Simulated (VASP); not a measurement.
## KNaHCl: single point with PBE

Crystal: KNaHCl.

```
K Na H Cl
1.0
     4.13861    0.00000    0.00000
    -2.06930    3.58414    0.00000
     0.00000    0.00000    7.07827
K Na H Cl
1 1 1 1
Direct
  0.66667 0.33333 0.58085
  0.00000 0.00000 0.07330
  0.66667 0.33333 0.93538
  0.33333 0.66667 0.32597
```

The cell was built from a structure type or drawn by symmetry, and may not be a known phase.

| Property | Result |
| --- | --- |
| Program | VASP 6.6.1 |
| Task | single point |
| Functional | PBE |
| Potentials or basis | VASP PAW PBE potentials, release 64 (K_sv, Na_pv, H, Cl) |
| Cutoff | 500 eV |
| k mesh | 4 × 4 × 3 |
| Occupations | gaussian, width 0.15 eV |
| Spin | no spin polarisation |
| Dipole correction | no |
| Further INCAR settings | ALGO = Normal; EDIFF = 1e-06; NBANDS = 20 |

- Pressure: 0.1 GPa
- Largest force: 0.053 eV/Å
- Band gap on the k mesh: 3.05 eV (least direct gap 3.65 eV)

Forces in eV/Å, atoms in the order of the input:
```
K    0.000  0.000 -0.047
Na   0.000  0.000  0.001
H    0.000  0.000 -0.008
Cl   0.000  0.000  0.053
```

Stress tensor (GPa, compression positive):
```
-0.03  0.00  0.00
 0.00 -0.03  0.00
 0.00  0.00  0.35
```

Levels at points of the mesh, in eV from the valence-band top:
| k point | band 10 | band 11 | band 12 | band 13 | band 14 | band 15 |
| --- | --- | --- | --- | --- | --- | --- |
| (0.00, 0.00, 0.00) | -2.03 | -2.03 | -1.10 | 3.60 | 5.09 | 7.06 |
| (0.50, 0.00, 0.00) | -2.53 | -2.23 | 0.00 | 3.65 | 4.58 | 6.45 |

Run time: 32 s on 1 thread of Intel Xeon 8259CL, with other jobs on the host, peak memory 0.22 GiB.

Caveat: the k points lie up to 0.44 Å⁻¹ apart; an odd mesh through Γ misses points on the zone boundary, where band edges can lie.
